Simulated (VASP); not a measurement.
Wanted: the native input for a VASP 6.6.1 run.

| Item | Value |
| --- | --- |
| Task | single point |
| Functional | PBEsol |
| Potentials or basis | VASP PAW PBE potentials, release 64 (S, Mo_sv, Se) |
| Cutoff | 400 eV |
| k mesh | 6 × 6 × 1 |
| Occupations | gaussian, width 0.04 eV |
| Spin | no spin polarisation |
| Dipole correction | yes |
| Further INCAR settings | ALGO = Normal; EDIFF = 1e-06; NBANDS = 64; NELMDL = -8 |

The structure of MoSeS lies in POSCAR:

```
MoSeS
1.0
    6.2892861819      0.0000000000      0.0000000000
   -3.1446430910      5.4466816052      0.0000000000
    0.0000000000      0.0000000000     24.2800000000
S Mo Se
4 4 4
Direct
    0.3333333333      0.1666666667      0.3073322475
    0.3334414317      0.6660363408      0.3073160662
    0.8327528752      0.1652324555      0.3073331026
    0.8342481300      0.6661574805      0.3073317504
    0.1660263454      0.3328916966      0.3708622062
    0.1677318066      0.8334361817      0.3708641369
    0.6667762247      0.3326977843      0.3708355960
    0.6665704956      0.8317396249      0.3708635260
    0.3332957340      0.1674069987      0.4414777663
    0.3334464250      0.6660309247      0.4417873590
    0.8320488494      0.1644980810      0.4414805904
    0.8349764613      0.6661687951      0.4414751435
```

These files were run (other wordings do the same):

INCAR

```
PREC = Accurate
ENCUT = 400
EDIFF = 1E-6
ISMEAR = 0
SIGMA = 0.04
LREAL = False
LASPH = True
NELM = 120
ALGO = Normal
ISIF = 2
LWAVE = False
LCHARG = True
LDIPOL = True
IDIPOL = 3
DIPOL = 0.5 0.5 0.373
GGA = PS
LELF = True
LVHAR = True
LVACPOTAV = True
NBANDS = 64
GGA_COMPAT = False
NELMDL = -8
```

KPOINTS

```
regular mesh
0
Gamma
  6 6 1
```

Potentials or basis: VASP PAW PBE potentials, release 64 (S, Mo_sv, Se).

Launch:

```console
$ cat potpaw_PBE.64/S/POTCAR potpaw_PBE.64/Mo_sv/POTCAR potpaw_PBE.64/Se/POTCAR > POTCAR
$ mpirun -np 1 vasp_std > vasp.out
```

It gave:

```json
{"Largest force": "0.141 eV/Å", "Band gap on the k mesh": "1.66 eV"}
```

Caveat: the PAW data sets were made with another functional, which shifts forces and pressure a little.

Run time: 47 min on 1 thread of Intel Xeon 8259CL (shared host), peak memory 0.98 GiB.
